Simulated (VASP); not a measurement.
# RbSr3 (Fm-3m) in VASP: notebook

Runs on RbSr3. Level: LDA. Tasks: single point, relaxation of cell and atoms.

Everything below comes from runs of VASP 6.6.1. Logs are shortened: lines on timing, memory, paths and dates and some standing lists are left out, and cuts for length are marked.

**1. The cell of the first run**

It takes space group Fm-3m (No. 225, cubic). The conventional cell has a = 9.395 Å, b = 9.395 Å, c = 9.395 Å, α = 90.00°, β = 90.00°, γ = 90.00°. Rb (site symmetry m-3m) has 14 Sr at 4.07 to 4.70 Å within 5.3 Å. Sr (site symmetry m-3m) has 8 Sr at 4.07 Å and 6 Rb at 4.70 Å within 5.3 Å. Sr (site symmetry -43m) has 4 Rb at 4.07 Å and 10 Sr at 4.07 to 4.70 Å within 5.3 Å.

**2. Single point, LDA**

The input, INCAR:

```
ALGO = Normal
EDIFF = 1E-6
ENCUT = 500
GGA = CA
GGA_COMPAT = False
ISIF = 2
ISMEAR = 0
LASPH = True
LCHARG = True
LELF = True
LREAL = False
LVHAR = True
LWAVE = False
NBANDS = 28
NELM = 120
PREC = Accurate
SIGMA = 0.05
```

The input, KPOINTS:

```
k-points
0
Gamma
  3 3 3
```

The input, POSCAR:

```
RbSr3
1.0
    0.0000000000      4.6975975166      4.6975975166
    4.6975975166      0.0000000000      4.6975975166
    4.6975975166      4.6975975166      0.0000000000
Rb Sr
1 3
Direct
    0.0000000000      0.0000000000      0.0000000000
    0.5000000000      0.5000000000      0.5000000000
    0.2500000000      0.2500000000      0.2500000000
    0.7500000000      0.7500000000      0.7500000000
```

Potentials or basis: VASP PAW LDA potentials, release 64 (Rb_sv, Sr_sv).

Started as:

```bash
cat potpaw_LDA.64/Rb_sv/POTCAR potpaw_LDA.64/Sr_sv/POTCAR > POTCAR
mpirun -np 1 vasp_std > vasp.out
```

OUTCAR:

```text
EDIFF = 1E-6
   ENCUT = 500
   GGA = CA
   ISIF = 2
   ISMEAR = 0
   LASPH = True
   LREAL = False
   NELM = 120
   PREC = Accurate

 ion  position               nearest neighbor table
   1  0.000  0.000  0.000-   4 4.07   4 4.07   4 4.07   3 4.07   4 4.07   3 4.07   3 4.07   3 4.07
                             2 4.70   2 4.70   2 4.70   2 4.70   2 4.70   2 4.70
   2  0.500  0.500  0.500-   3 4.07   3 4.07   3 4.07   3 4.07   4 4.07   4 4.07   4 4.07   4 4.07
                             1 4.70   1 4.70   1 4.70   1 4.70   1 4.70   1 4.70
   3  0.250  0.250  0.250-   1 4.07   1 4.07   1 4.07   1 4.07   2 4.07   2 4.07   2 4.07   2 4.07
                             4 4.70   4 4.70   4 4.70   4 4.70   4 4.70   4 4.70
   4  0.750  0.750  0.750-   2 4.07   2 4.07   2 4.07   1 4.07   2 4.07   1 4.07   1 4.07   1 4.07
                             3 4.70   3 4.70   3 4.70   3 4.70   3 4.70   3 4.70

  LATTYP: Found a face centered cubic cell.
 ALAT       =     9.3951950332

  Lattice vectors:

 A1 = (   0.0000000000,   4.6975975166,   4.6975975166)
 A2 = (   4.6975975166,   0.0000000000,   4.6975975166)
 A3 = (   4.6975975166,   4.6975975166,   0.0000000000)

Analysis of symmetry for initial positions (statically):
=====================================================================
 Subroutine PRICEL returns:
 Original cell was already a primitive cell.

 Routine SETGRP: Setting up the symmetry group for a
 face centered cubic supercell.

 Subroutine GETGRP returns: Found 48 space group operations
 (whereof 48 operations were pure point group operations)
 out of a pool of 48 trial point group operations.

The static configuration has the point symmetry O_h .

Analysis of symmetry for dynamics (positions and initial velocities):
=====================================================================
 Subroutine PRICEL returns:
 Original cell was already a primitive cell.

 Routine SETGRP: Setting up the symmetry group for a
 face centered cubic supercell.

 Subroutine GETGRP returns: Found 48 space group operations
 (whereof 48 operations were pure point group operations)
 out of a pool of 48 trial point group operations.

The dynamic configuration has the point symmetry O_h .

 Subroutine INISYM returns: Found 48 space group operations
 (whereof 48 operations are pure point group operations),
 and found     1 'primitive' translations

----------------------------------------------------------------------------------------

                                     Primitive cell

  volume of cell :     207.3277

  direct lattice vectors                    reciprocal lattice vectors
     0.000000000  4.697597517  4.697597517    -0.106437386  0.106437386  0.106437386
     4.697597517  0.000000000  4.697597517     0.106437386 -0.106437386  0.106437386
     4.697597517  4.697597517  0.000000000     0.106437386  0.106437386 -0.106437386

  length of vectors
     6.643406119  6.643406119  6.643406119     0.184354960  0.184354960  0.184354960

  position of ions in fractional coordinates (direct lattice)
     0.000000000  0.000000000  0.000000000
     0.500000000  0.500000000  0.500000000
     0.250000000  0.250000000  0.250000000
     0.750000000  0.750000000  0.750000000

  ion indices of the primitive-cell ions
   primitive index   ion index
                 1           1
                 2           2
                 3           3
                 4           4

----------------------------------------------------------------------------------------

 KPOINTS: k-points

Automatic generation of k-mesh.
 Grid dimensions read from file:
 generate k-points for:    3    3    3

 Generating k-lattice:

  Cartesian coordinates                     Fractional coordinates (reciprocal lattice)
    -0.035479129  0.035479129  0.035479129     0.333333333  0.000000000  0.000000000
     0.035479129 -0.035479129  0.035479129     0.000000000  0.333333333  0.000000000
     0.035479129  0.035479129 -0.035479129     0.000000000  0.000000000  0.333333333

  Length of vectors
     0.061451653  0.061451653  0.061451653

  Shift w.r.t. Gamma in fractional coordinates (k-lattice)
     0.000000000  0.000000000  0.000000000

 Subroutine IBZKPT returns following result:
 ===========================================

 Found      4 irreducible k-points:

 Following reciprocal coordinates:
            Coordinates               Weight
  0.000000  0.000000  0.000000      1.000000
  0.333333  0.000000  0.000000      8.000000
  0.333333  0.333333  0.000000      6.000000
 -0.333333  0.333333  0.000000     12.000000
   k-points           NKPTS =      4   k-points in BZ     NKDIM =      4   number of bands    NBANDS=     28
   number of dos      NEDOS =    301   number of ions     NIONS =      4
   total plane-waves  NPLWV = 110592
   dimension x,y,z NGX =    48 NGY =   48 NGZ =   48
   dimension x,y,z NGXF=    96 NGYF=   96 NGZF=   96
   ions per type =               1   3
   NGX,Y,Z   is equivalent  to a cutoff of  12.01, 12.01, 12.01 a.u.
   NGXF,Y,Z  is equivalent  to a cutoff of  24.02, 24.02, 24.02 a.u.
 SYSTEM =  unknown system
   PREC   = accura    normal or accurate (medium, high low for compatibility)
   ISTART =      0    job   : 0-new  1-cont  2-samecut
   ICHARG =      2    charge: 1-file 2-atom 10-const
   ISPIN  =      1    spin polarized calculation?
   LNONCOLLINEAR =      F non collinear calculations
   LSORBIT =      F    spin-orbit coupling
   LASPH  =      T    aspherical Exc in radial PAW
   ENCUT  =  500.0 eV  36.75 Ry    6.06 a.u.  12.11 12.11 12.11*2*pi/ulx,y,z
   NELM   =    120;   NELMIN=  2; NELMDL= -5     # of ELM steps
   EDIFF  = 0.1E-05   stopping-criterion for ELM
   LREAL  =      F    real-space projection
   EDIFFG = 0.1E-04   stopping-criterion for IOM
   NSW    =      0    number of steps for IOM
   IBRION =     -1    ionic relax: 0-MD 1-quasi-New 2-CG
   NFREE  =      0    steps in history (QN), initial steepest desc. (CG)
   ISIF   =      2    stress and relaxation
   ISYM   =      2    0-nonsym 1-usesym 2-fastsym
   POTIM  = 0.5000    time-step for ionic-motion
   TEBEG  =    0.0;   TEEND  =   0.0 temperature during run
   PSTRESS=    0.0 pullay stress
   NELECT =      39.0000    total number of electrons
   NUPDOWN=      -1.0000    fix difference up-down
   EMIN   =  10.00;   EMAX   =-10.00  energy-range for DOS
   EFERMI =   0.00;   METHOD = LEGACY
   ISMEAR =     0;   SIGMA  =   0.05  broadening in eV -4-tet -1-fermi 0-gaus
   EFERMI_NEDOS =   21; number of points for ismear=-14 and -15
   IALGO  =     38    algorithm
   IMIX   =      4    mixing-type and parameters
     AMIX     =   0.40;   BMIX     =  1.00
     AMIX_MAG =   1.60;   BMIX_MAG =  1.00
  volume/ion in A,a.u.               =      51.83       349.78
  Fermi-wavevector in a.u.,A,eV,Ry     =   0.938017  1.772595 11.971430  0.879875
  Thomas-Fermi vector in A             =   2.065186
   LORBIT       =      0    0 simple, 1 ext, 2 COOP (PROOUT), +10 PAW based schemes
   GGA     = CA    functional components
   LHFCALC =     F    Hartree Fock is set to
   AEXX    =    0.0000 exact exchange contribution
   IVDW    =     0    specifies the selected vdW correction
   LEPSILON=     F    determine dielectric tensor
   LRPA    =     F    only Hartree local field effects (RPA)
 non-spin polarized calculation
 Gauss-broadening in eV      SIGMA  =   0.05
  energy-cutoff  :      500.00
  volume of cell :      207.33
 maximum number of plane-waves:      5273
   NGX = 25   NGY = 25   NGZ = 25

 number of electron      39.0000001 magnetization

 Free energy of the ion-electron system (eV)
  ---------------------------------------------------
  ext. energy  EPLUGINS =         0.00000000
  ---------------------------------------------------
  free energy    TOTEN  =        -6.28034900 eV

  energy without entropy =       -6.26798208  energy(sigma->0) =       -6.27416554

 E-fermi :   1.6690     XC(G=0):  -7.6446

 val. band max:        1.4318077531   @ k =   0.0000   0.0000   0.0000
 cond. band min:       1.6964270867   @ k =   0.3333   0.0000   0.0000
 fundamental gap:      0.2646193336
 Fermi energy:         1.6689761475

 k-point     1 :       0.0000    0.0000    0.0000
  band No.  band energies     occupation
      1     -35.0380      2.00000
      2     -35.0329      2.00000
      3     -34.9108      2.00000
      4     -26.3087      2.00000
      5     -17.1398      2.00000
      6     -17.1398      2.00000
[... 20 lines left out ...]
     27       4.1795      0.00000
     28       4.1799      0.00000

 k-point     2 :       0.3333    0.0000    0.0000
  band No.  band energies     occupation
      1     -35.0363      2.00000
      2     -35.0339      2.00000
      3     -34.9116      2.00000
      4     -26.3088      2.00000
      5     -17.1582      2.00000
      6     -17.1582      2.00000
[... 20 lines left out ...]
     27       3.5238      0.00000
     28       3.5238      0.00000

 k-point     3 :       0.3333    0.3333    0.0000
  band No.  band energies     occupation
      1     -35.0360      2.00000
      2     -35.0338      2.00000
      3     -34.9118      2.00000
      4     -26.3088      2.00000
      5     -17.1807      2.00000
      6     -17.1807      2.00000
[... 20 lines left out ...]
     27       3.8390      0.00000
     28       3.8938      0.00000

 k-point     4 :      -0.3333    0.3333    0.0000
  band No.  band energies     occupation
      1     -35.0349      2.00000
      2     -35.0348      2.00000
      3     -34.9121      2.00000
      4     -26.3089      2.00000
      5     -17.1761      2.00000
      6     -17.1744      2.00000
[... 20 lines left out ...]
     27       3.2013      0.00000
     28       3.6521      0.00000

------------------------ aborting loop because EDIFF is reached ----------------------------------------

  FORCE on cell =-STRESS in cart. coord.  units (eV):
  Direction    XX          YY          ZZ          XY          YZ          ZX
  --------------------------------------------------------------------------------------
  -------------------------------------------------------------------------------------
  Total       -0.0078232     -0.0078232     -0.0078232      0.0000000     -0.0000000      0.0000000
  in kB       -0.0604555     -0.0604555     -0.0604555      0.0000000     -0.0000000      0.0000000
  external PRESSURE =      -0.0604555 kB  Pullay stress =       0.0000000 kB

 VOLUME and BASIS-vectors are now :
 -----------------------------------------------------------------------------
  energy-cutoff  :      500.00
  volume of cell :      207.33
      direct lattice vectors                 reciprocal lattice vectors
     0.000000000  4.697597517  4.697597517    -0.106437386  0.106437386  0.106437386
     4.697597517  0.000000000  4.697597517     0.106437386 -0.106437386  0.106437386
     4.697597517  4.697597517  0.000000000     0.106437386  0.106437386 -0.106437386

 POSITION                                       TOTAL-FORCE (eV/Angst)
 -----------------------------------------------------------------------------------
      0.00000      0.00000      0.00000        -0.000000     -0.000000     -0.000000
      4.69760      4.69760      4.69760        -0.000000     -0.000000     -0.000000
      2.34880      2.34880      2.34880         0.000000     -0.000000     -0.000000
      7.04640      7.04640      7.04640        -0.000000      0.000000      0.000000
 -----------------------------------------------------------------------------------
    total drift:                               -0.000000     -0.000000     -0.000000

  FREE ENERGIE OF THE ION-ELECTRON SYSTEM (eV)
  ---------------------------------------------------
  free  energy   TOTEN  =        -6.2803490044 eV

  energy  without entropy=       -6.2679820788  energy(sigma->0) =       -6.27416554
```

Wall time 30 s (1 thread of Intel Xeon Platinum 8259CL at 2.50GHz (Skylake/Cascade Lake), shared host); peak memory 0.25 GiB.

What came out:

| Item | Value |
| --- | --- |
| Free energy | -6.2803 eV |
| Pressure | 0.0 GPa |
| Band gap on the k mesh | zero (an odd number of electrons rules out a gap without spin polarisation) |

Levels at points of the mesh, in eV from the Fermi level:
```csv
k point,band 16,band 17,band 18,band 19,band 20,band 21,band 22,band 23
"(0.00, 0.00, 0.00)",-12.21,-3.67,-0.24,-0.24,0.40,0.40,0.40,0.43
```

Caveat: the k points lie up to 0.39 Å⁻¹ apart, too coarse for converged energies and pressures of a metal.

**3. Relaxation of cell and atoms, LDA**

This run uses another cell than the first one, of 61.01 Å³/atom.

The input, INCAR:

```
SYSTEM = RbSr3
PREC = Accurate
ENCUT = 500
EDIFF = 1E-7
ISMEAR = 0
SIGMA = 0.05
LREAL = .False.
LASPH = .True.
NELM = 120
ALGO = Normal
ISIF = 3
LWAVE = .False.
LCHARG = .False.
GGA = CA
IBRION = 2
NSW = 80
EDIFFG = -0.02
GGA_COMPAT = .False.
NELMIN = 4
```

The input, KPOINTS:

```
regular mesh
0
Gamma
  3 3 3
  0 0 0
```

The input, POSCAR:

```
RbSr3
1.0
    0.0000000000      4.9600000000      4.9600000000
    4.9600000000      0.0000000000      4.9600000000
    4.9600000000      4.9600000000      0.0000000000
Rb Sr
1 3
Direct
    0.0000000000      0.0000000000      0.0000000000
    0.5000000000      0.5000000000      0.5000000000
    0.2500000000      0.2500000000      0.2500000000
    0.7500000000      0.7500000000      0.7500000000
```

Potentials or basis: VASP PAW LDA potentials, release 64 (Rb_sv, Sr_sv).

Started as:

```bash
cat potpaw_LDA.64/Rb_sv/POTCAR potpaw_LDA.64/Sr_sv/POTCAR > POTCAR
mpirun -np 1 vasp_std > vasp.out
```

It took 2 min on 1 thread of Intel Xeon Platinum 8259CL at 2.50GHz (Skylake/Cascade Lake), shared host; peak memory 0.31 GiB.

Results (log left out):

```
Free energy                           : -6.2818 eV
Relaxed volume                        : 51.77 Å³/atom
Relaxed cell                          : a = 6.641 Å, b = 6.641 Å, c = 6.641 Å, α = 60.00°, β = 60.00°, γ = 60.00°
Space group after relaxing (to 0.1 Å) : Fm-3m (No. 225)
Energy gained by relaxing             : 46.6 meV/atom
Ionic steps                           : 4
Pressure after relaxing               : 0.0 GPa
Band gap on the k mesh                : zero (an odd number of electrons rules out a gap without spin polarisation)
```

The path:
| step | energy change (eV) | largest force (eV/Å) | pressure (GPa) | volume (Å³) |
| --- | --- | --- | --- | --- |
| 1 | 0.0000 | 0.0000 | -1.41 | 244.05 |
| 2 | -0.1336 | 0.0000 | -0.86 | 225.61 |
| 3 | -0.1845 | 0.0000 | -0.17 | 210.48 |
| 4 | -0.1862 | 0.0000 | 0.02 | 207.06 |

Final structure:
```xyz
4
Lattice="0.0000 4.6956 4.6956 4.6956 0.0000 4.6956 4.6956 4.6956 0.0000" Properties=species:S:1:pos:R:3 pbc="T T T"
Rb    4.6956    4.6956    0.0000
Sr    4.6956    4.6956    4.6956
Sr    2.3478    2.3478    2.3478
Sr    7.0434    7.0434    7.0434
```

Levels at points of the mesh, in eV from the Fermi level:
```csv
k point,band 17,band 18,band 19,band 20,band 21,band 22
"(0.00, 0.00, 0.00)",-3.68,-0.24,-0.24,0.40,0.40,0.40
```

Caveat: the k points lie up to 0.39 Å⁻¹ apart in the final cell, too coarse for converged energies and pressures of a metal; the volume moved by over 15 % at a fixed basis, so the end points are rough.

The gap in the log of VASP goes by the Fermi energy; the results here count the filled bands.